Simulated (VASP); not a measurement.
# Si3W4N4O12 in VASP: a series of runs

The runs below take Si3W4N4O12 through single point, with PBE.

All numbers are computed with VASP 6.6.1; they aren't measurements. Logs are shortened: lines on timing, memory, paths and dates and some standing lists are left out, and cuts for length are marked.

## 1. The cell of the first run

The cell holds a disordered packing, 23 atoms: a = 6.676 Å, b = 6.658 Å, c = 6.611 Å, α = 93.36°, β = 85.42°, γ = 86.70°.

## 2. Single point, PBE

INCAR

```
PREC     = Accurate       # precision mode
ENCUT    = 520            # plane-wave cutoff, eV
EDIFF    = 1E-6           # SCF threshold, eV
ISMEAR   = -1             # smearing method
SIGMA    = 0.2361         # smearing width, eV
LREAL    = False          # projectors in reciprocal space
LASPH    = True           # aspherical terms in the spheres
NELM     = 120            # most SCF steps
ALGO     = Normal         # electronic algorithm
ISIF     = 2              # what is computed and relaxed
LWAVE    = False          # write WAVECAR
LCHARG   = False          # write CHGCAR
GGA      = PE             # functional
ISYM     = 0            
NBANDS   = 97             # bands
GGA_COMPAT= False
```

KPOINTS

```
regular mesh
0
Gamma
  1 1 1
```

POSCAR

```
Si3W4N4O12
1.0
    6.6677700000      0.1963220000      0.2687630000
    0.1963220000      6.6521510000     -0.1985320000
    0.2687630000     -0.1985320000      6.6024120000
Si N W O
3 4 4 12
Direct
    0.6938832268      0.3997406169      0.5933828677
    0.3676743390      0.1143279955      0.4890478672
    0.6094685452      0.2097712951      0.0430833035
    0.2448923607      1.0372835026      0.7377261466
    0.6210134458      0.8413952688      0.9581779278
    0.2412918989      0.5623663503      0.8595127632
    0.7043392280      0.4412240776      0.0005917193
    0.3044157120      0.7516648895      0.6867600589
    0.1281987341      0.5334554228      0.2830236731
    0.6502847709      0.6875720412      0.1885199782
    0.1162980102      0.3143457791      0.8801978874
    0.1881164151      0.2290158987      0.4163748418
    0.6877886611      0.9672711318     -0.1798618250
    0.5569899852      0.2162934908      0.5349684146
    0.9250275244      0.3621762686      0.6869697629
    0.5799336123      0.6124772535      0.6436388151
    0.8572331165      0.4953424494      0.3973691407
    0.3650920887      0.1440772223      0.0601920471
    0.4115119810     -0.1273785295      0.3691578307
    0.0828042937      0.6660678264      0.5425123496
    0.9817956197      0.6896952745      0.1133982923
    0.7453311502      0.0680971760      0.1707613873
    0.3932081530      0.5247340653      0.2423571417
```

Potentials or basis: VASP PAW PBE potentials, release 64 (Si, N, W_sv, O).

Run with:

```
$ cat potpaw_PBE.64/Si/POTCAR potpaw_PBE.64/N/POTCAR potpaw_PBE.64/W_sv/POTCAR potpaw_PBE.64/O/POTCAR > POTCAR
$ mpirun -np 1 vasp_gam > vasp.out
```

OUTCAR:

```text
PREC = Accurate
   ENCUT = 520
   EDIFF = 1E-6
   ISMEAR = -1
   LREAL = False
   LASPH = True
   NELM = 120
   ISIF = 2
   GGA = PE
   ISYM = 0

 ion  position               nearest neighbor table
   1  0.694  0.400  0.593-  16 1.57  14 1.61  15 1.72  17 1.80   2 3.06
   2  0.368  0.114  0.489-  12 1.51  14 1.51  19 1.75   4 1.89   8 2.85   1 3.06  11 3.15
   3  0.609  0.210  0.043-  22 1.59  18 1.71   7 1.73  13 2.13  10 3.30
   4  0.245  0.037  0.738-   2 1.89   8 1.92  11 2.12
   5  0.621  0.841  0.958-  13 1.34  10 1.90
   6  0.241  0.562  0.860-   8 1.80  11 1.90
   7  0.704  0.441  0.001-   3 1.73  10 2.00
   8  0.304  0.752  0.687-   6 1.80  20 1.92   4 1.92  16 2.00  19 2.36   2 2.85   9 3.30
   9  0.128  0.533  0.283-  23 1.77  21 1.87  20 1.88  17 1.94  12 2.28  11 2.97   8 3.30  10 3.41

  10  0.650  0.688  0.189-   5 1.90   7 2.00  23 2.10  19 2.19  21 2.23  17 2.40  22 2.65   3 3.30
                             9 3.41
  11  0.116  0.314  0.880-   6 1.90  15 1.90   4 2.12  18 2.39   9 2.97   2 3.15
  12  0.188  0.229  0.416-   2 1.51   9 2.28
  13  0.688  0.967  0.820-   5 1.34   3 2.13
  14  0.557  0.216  0.535-   2 1.51   1 1.61
  15  0.925  0.362  0.687-   1 1.72  11 1.90
  16  0.580  0.612  0.644-   1 1.57   8 2.00
  17  0.857  0.495  0.397-   1 1.80   9 1.94  10 2.40
  18  0.365  0.144  0.060-   3 1.71  11 2.39
  19  0.412  0.873  0.369-   2 1.75  10 2.19   8 2.36
  20  0.083  0.666  0.543-   9 1.88   8 1.92
  21  0.982  0.690  0.113-   9 1.87  10 2.23
  22  0.745  0.068  0.171-   3 1.59  10 2.65
  23  0.393  0.525  0.242-   9 1.77  10 2.10

IMPORTANT INFORMATION: All symmetrisations will be switched off!
NOSYMM: (Re-)initialisation of all symmetry stuff for point group C_1.

----------------------------------------------------------------------------------------

                                     Primitive cell

  volume of cell :     291.8313

  direct lattice vectors                    reciprocal lattice vectors
     6.667770000  0.196322000  0.268763000     0.150363660 -0.004624441 -0.006259877
     0.196322000  6.652151000 -0.198532000    -0.004624441  0.150604568  0.004716868
     0.268763000 -0.198532000  6.602412000    -0.006259877  0.004716868  0.151856454

  length of vectors
     6.676071648  6.658007976  6.610861723     0.150564942  0.150749362  0.152058599

  position of ions in fractional coordinates (direct lattice)
     0.693883227  0.399740617  0.593382868
     0.367674339  0.114327995  0.489047867
     0.609468545  0.209771295  0.043083303
     0.244892361  0.037283503  0.737726147
     0.621013446  0.841395269  0.958177928
     0.241291899  0.562366350  0.859512763
[... 15 lines left out ...]
     0.745331150  0.068097176  0.170761387
     0.393208153  0.524734065  0.242357142

  ion indices of the primitive-cell ions
   primitive index   ion index
                 1           1
                 2           2
                 3           3
                 4           4
                 5           5
                 6           6
[... 15 lines left out ...]
                22          22
                23          23

----------------------------------------------------------------------------------------

 KPOINTS: regular mesh

Automatic generation of k-mesh.
 Grid dimensions read from file:
 generate k-points for:    1    1    1

 Generating k-lattice:

  Cartesian coordinates                     Fractional coordinates (reciprocal lattice)
     0.150363660 -0.004624441 -0.006259877     1.000000000  0.000000000 -0.000000000
    -0.004624441  0.150604568  0.004716868     0.000000000  1.000000000  0.000000000
    -0.006259877  0.004716868  0.151856454    -0.000000000  0.000000000  1.000000000

  Length of vectors
     0.150564942  0.150749362  0.152058599

  Shift w.r.t. Gamma in fractional coordinates (k-lattice)
     0.000000000  0.000000000  0.000000000

 Subroutine IBZKPT returns following result:
 ===========================================

 Found      1 irreducible k-points:

 Following reciprocal coordinates:
            Coordinates               Weight
  0.000000  0.000000  0.000000      1.000000
   k-points           NKPTS =      1   k-points in BZ     NKDIM =      1   number of bands    NBANDS=     97
   number of dos      NEDOS =    301   number of ions     NIONS =     23
   total plane-waves  NPLWV = 125000
   dimension x,y,z NGX =    50 NGY =   50 NGZ =   50
   dimension x,y,z NGXF=   100 NGYF=  100 NGZF=  100
   ions per type =               3   4   4  12
   NGX,Y,Z   is equivalent  to a cutoff of  12.45, 12.48, 12.57 a.u.
   NGXF,Y,Z  is equivalent  to a cutoff of  24.90, 24.97, 25.15 a.u.
 SYSTEM =  unknown system
   PREC   = accura    normal or accurate (medium, high low for compatibility)
   ISTART =      0    job   : 0-new  1-cont  2-samecut
   ICHARG =      2    charge: 1-file 2-atom 10-const
   ISPIN  =      1    spin polarized calculation?
   LNONCOLLINEAR =      F non collinear calculations
   LSORBIT =      F    spin-orbit coupling
   LASPH  =      T    aspherical Exc in radial PAW
   ENCUT  =  520.0 eV  38.22 Ry    6.18 a.u.  12.41 12.38 12.29*2*pi/ulx,y,z
   NELM   =    120;   NELMIN=  2; NELMDL= -5     # of ELM steps
   EDIFF  = 0.1E-05   stopping-criterion for ELM
   LREAL  =      F    real-space projection
   EDIFFG = 0.1E-04   stopping-criterion for IOM
   NSW    =      0    number of steps for IOM
   IBRION =     -1    ionic relax: 0-MD 1-quasi-New 2-CG
   NFREE  =      0    steps in history (QN), initial steepest desc. (CG)
   ISIF   =      2    stress and relaxation
   ISYM   =      0    0-nonsym 1-usesym 2-fastsym
   POTIM  = 0.5000    time-step for ionic-motion
   TEBEG  =    0.0;   TEEND  =   0.0 temperature during run
   PSTRESS=    0.0 pullay stress
   NELECT =     160.0000    total number of electrons
   NUPDOWN=      -1.0000    fix difference up-down
   EMIN   =  10.00;   EMAX   =-10.00  energy-range for DOS
   EFERMI =   0.00;   METHOD = LEGACY
   ISMEAR =    -1;   SIGMA  =   0.24  broadening in eV -4-tet -1-fermi 0-gaus
   EFERMI_NEDOS =   21; number of points for ismear=-14 and -15
   IALGO  =     38    algorithm
   IMIX   =      4    mixing-type and parameters
     AMIX     =   0.40;   BMIX     =  1.00
     AMIX_MAG =   1.60;   BMIX_MAG =  1.00
  volume/ion in A,a.u.               =      12.69        85.62
  Fermi-wavevector in a.u.,A,eV,Ry     =   1.339895  2.532035 24.426803  1.795319
  Thomas-Fermi vector in A             =   2.468251
   LORBIT       =      0    0 simple, 1 ext, 2 COOP (PROOUT), +10 PAW based schemes
   GGA     = PE    functional components
   LHFCALC =     F    Hartree Fock is set to
   AEXX    =    0.0000 exact exchange contribution
   IVDW    =     0    specifies the selected vdW correction
   LEPSILON=     F    determine dielectric tensor
   LRPA    =     F    only Hartree local field effects (RPA)
 non-spin polarized calculation
  energy-cutoff  :      520.00
  volume of cell :      291.83
 maximum number of plane-waves:      3923
 NGX is ok and might be reduce to    50

 number of electron     160.0000011 magnetization

 Free energy of the ion-electron system (eV)
  ---------------------------------------------------
  ext. energy  EPLUGINS =         0.00000000
  ---------------------------------------------------
  free energy    TOTEN  =      -184.85117057 eV

  energy without entropy =     -183.77995838  energy(sigma->0) =     -184.31556448

 E-fermi :   4.4307     XC(G=0): -10.2476

 val. band max:        4.2618905370   @ k =   0.0000   0.0000   0.0000
 cond. band min:       4.5595699861   @ k =   0.0000   0.0000   0.0000
 fundamental gap:      0.2976794490
 Fermi energy:         4.4307395744

 k-point     1 :       0.0000    0.0000    0.0000
  band No.  band energies     occupation
      1     -71.6699      2.00000
      2     -71.4566      2.00000
      3     -71.1885      2.00000
      4     -70.9963      2.00000
      5     -36.1700      2.00000
      6     -35.9268      2.00000
[... 84 lines left out ...]
     91       6.9257      0.00005
     92       7.2375      0.00001
 [bands above 92 left out]

------------------------ aborting loop because EDIFF is reached ----------------------------------------

  FORCE on cell =-STRESS in cart. coord.  units (eV):
  Direction    XX          YY          ZZ          XY          YZ          ZX
  --------------------------------------------------------------------------------------
  -------------------------------------------------------------------------------------
  Total       -0.0145916    -17.1744330      6.2772213      5.8808651      6.7602774     -0.8052640
  in kB       -0.0801091    -94.2890108     34.4624469     32.2864197     37.1144637     -4.4209639
  external PRESSURE =     -19.9688910 kB  Pullay stress =       0.0000000 kB

 VOLUME and BASIS-vectors are now :
 -----------------------------------------------------------------------------
  energy-cutoff  :      520.00
  volume of cell :      291.83
      direct lattice vectors                 reciprocal lattice vectors
     6.667770000  0.196322000  0.268763000     0.150363660 -0.004624441 -0.006259877
     0.196322000  6.652151000 -0.198532000    -0.004624441  0.150604568  0.004716868
     0.268763000 -0.198532000  6.602412000    -0.006259877  0.004716868  0.151856454

 POSITION                                       TOTAL-FORCE (eV/Angst)
 -----------------------------------------------------------------------------------
      4.86461      2.67755      4.02489         4.851270      0.731217     -1.024671
      2.60545      0.73562      3.30501        -2.400425     -5.781497      0.031363
      4.11656      1.50653      0.40661        -1.860563     -1.638319      0.133233
      1.83848      0.14963      4.92919         0.589231      0.406188     -0.744124
      4.56348      5.52878      6.32615         1.085182      0.027577     -0.735542
      1.95029      3.61768      5.62806        -0.379980     -3.039012      1.589580
[... 15 lines left out ...]
      5.02896      0.56542      1.31424         0.520695      0.176963      1.950104
      2.78997      3.51969      1.60165         2.298676      1.273232      0.030819
 -----------------------------------------------------------------------------------
    total drift:                               -0.000058      0.000349      0.000181

  FREE ENERGIE OF THE ION-ELECTRON SYSTEM (eV)
  ---------------------------------------------------
  free  energy   TOTEN  =      -184.8511705740 eV

  energy  without entropy=     -183.7799583783  energy(sigma->0) =     -184.31556448
```

It took 54 s on 1 thread of Intel Xeon (Emerald Rapids), shared host; peak memory 0.34 GiB.

Results:

```
Free energy   : -184.8512 eV
Pressure      : -2.0 GPa
Largest force : 6.260 eV/Å
```

Forces on the atoms (eV/Å):
```
Si   4.851  0.731 -1.025
Si  -2.400 -5.781  0.031
Si  -1.861 -1.638  0.133
N    0.589  0.406 -0.744
N    1.085  0.028 -0.736
N   -0.380 -3.039  1.590
N   -0.580  0.249  0.477
W    0.680  0.615 -2.421
W   -2.926 -1.216 -1.635
W    1.357 -0.426 -3.143
W    0.334 -1.060 -0.142
O   -3.039  4.236 -2.325
O   -1.429 -1.840  2.242
O    4.918  2.916  1.484
O   -0.867 -1.640  2.149
O   -2.081  1.896 -0.209
O   -5.482 -1.579 -1.537
O    1.008  2.820 -1.175
O    1.057  0.616  1.830
O    2.180  2.146  1.792
O    0.166  0.113  1.383
O    0.521  0.177  1.950
O    2.299  1.273  0.031
```

Levels at points of the mesh, in eV from the Fermi level:
```tsv
k point	band 78	band 79	band 80	band 81	band 82	band 83
(0.00, 0.00, 0.00)	-0.84	-0.50	-0.17	0.13	0.59	0.95
```

Caveat: the k points lie up to 0.96 Å⁻¹ apart, too coarse for converged energies, forces and pressures; the atoms stand as in a frame of molecular dynamics; spin-orbit coupling is left out, which moves the levels of the heavy elements.

## 3. Single point, PBE

INCAR

```
  PREC = Accurate
  ENCUT = 520
  EDIFF = 1E-6
  ISMEAR = -1
  SIGMA = 0.3275
  LREAL = False
  LASPH = True
  NELM = 120
  ALGO = Normal
  ISIF = 2
  LWAVE = False
  LCHARG = False
  GGA = PE
  NBANDS = 97
  ISYM = 0
  GGA_COMPAT = False
```

KPOINTS

```
Automatic mesh
0
Gamma
  1 1 1
```

POSCAR

```
Si3W4N4O12
1.0
    6.6677700000      0.1963220000      0.2687630000
    0.1963220000      6.6521510000     -0.1985320000
    0.2687630000     -0.1985320000      6.6024120000
Si N W O
3 4 4 12
Direct
    0.7233525081      0.5094392091      0.7362014965
    0.4557916422      0.2506225887      0.7199556275
    0.6277767168      0.3438765725      0.2953743798
    0.2177871190     -0.0521435768      0.7426785411
    0.5741853829      0.7459081408      1.0059225097
    0.3013875375      0.4362439792      0.7234996197
    0.4785138654      0.5822435186      0.3567767580
    0.3734159536      0.7098681156      0.6188708225
    0.0954944978      0.4400112898      0.3034634818
    0.6501439721      0.7898341230      0.2934358994
    0.0960792297      0.2475333568      0.7950594041
    0.1762285770      0.2503863103      0.4868640391
    0.4949489189      0.9262459106      0.0827978467
    0.5640051040      0.3660202646      0.9517190129
   -0.0870683019      0.5519584088      0.8498038512
    0.6763781386      0.8966034101      0.5709869439
   -0.1670800741      1.2314480623      0.6941549223
    0.1204035697      0.2260643740      0.0550904711
    0.5418542962      0.1892894195      0.4658025917
    0.1602326633      0.7754164138      0.3584725340
    0.8285374331      0.5644439960      0.2743427689
    0.7385858337      0.1216782324      0.1567939835
    0.2276377943      0.5620783132      0.1172713722
```

Potentials or basis: VASP PAW PBE potentials, release 64 (Si, N, W_sv, O).

Run with:

```
$ cat potpaw_PBE.64/Si/POTCAR potpaw_PBE.64/N/POTCAR potpaw_PBE.64/W_sv/POTCAR potpaw_PBE.64/O/POTCAR > POTCAR
$ mpirun -np 1 vasp_gam > vasp.out
```

It took 2 min on 1 thread of Intel Xeon (Emerald Rapids), shared host; peak memory 0.34 GiB.

Results (log left out):

| Item | Value |
| --- | --- |
| Free energy | -173.7009 eV |
| Pressure | 3.3 GPa |
| Largest force | 8.368 eV/Å |

Forces on the atoms (eV/Å):
```
Si  -1.401 -1.961  1.882
Si   7.157 -4.316  0.413
Si   0.546 -2.826 -2.294
N    0.923  0.225 -0.483
N   -0.624  1.546 -1.006
N   -2.961  7.626  0.431
N    1.326 -2.143 -0.496
W   -1.005  1.922  0.713
W    0.655 -0.369 -0.671
W   -0.599  5.078  2.105
W   -4.481 -1.739 -3.445
O   -1.550  1.055 -2.833
O   -0.640 -1.839 -0.749
O   -0.508 -0.415 -2.082
O    3.140  0.590  0.368
O   -1.555 -2.510 -0.967
O    0.291  0.431 -0.073
O   -0.562  0.540  3.352
O   -0.479  1.847  1.930
O   -0.658 -0.880  3.352
O    1.408 -3.604  0.185
O    0.502  1.945  1.512
O    1.075 -0.201 -1.143
```

Stress tensor (GPa, compression positive):
```
14.57 -0.11 -0.80
-0.11 -6.97  1.35
-0.80  1.35  2.40
```

Levels at points of the mesh, in eV from the Fermi level:
| k point | band 77 | band 78 | band 79 | band 80 | band 81 | band 82 | band 83 | band 84 |
| --- | --- | --- | --- | --- | --- | --- | --- | --- |
| (0.00, 0.00, 0.00) | -0.84 | -0.68 | -0.38 | -0.23 | 0.21 | 0.28 | 0.54 | 1.12 |

Caveat: the k points lie up to 0.96 Å⁻¹ apart, too coarse for converged energies, forces and pressures; the atoms stand as in a frame of molecular dynamics; so wide a smearing shifts energies and pressures; spin-orbit coupling is left out, which moves the levels of the heavy elements.
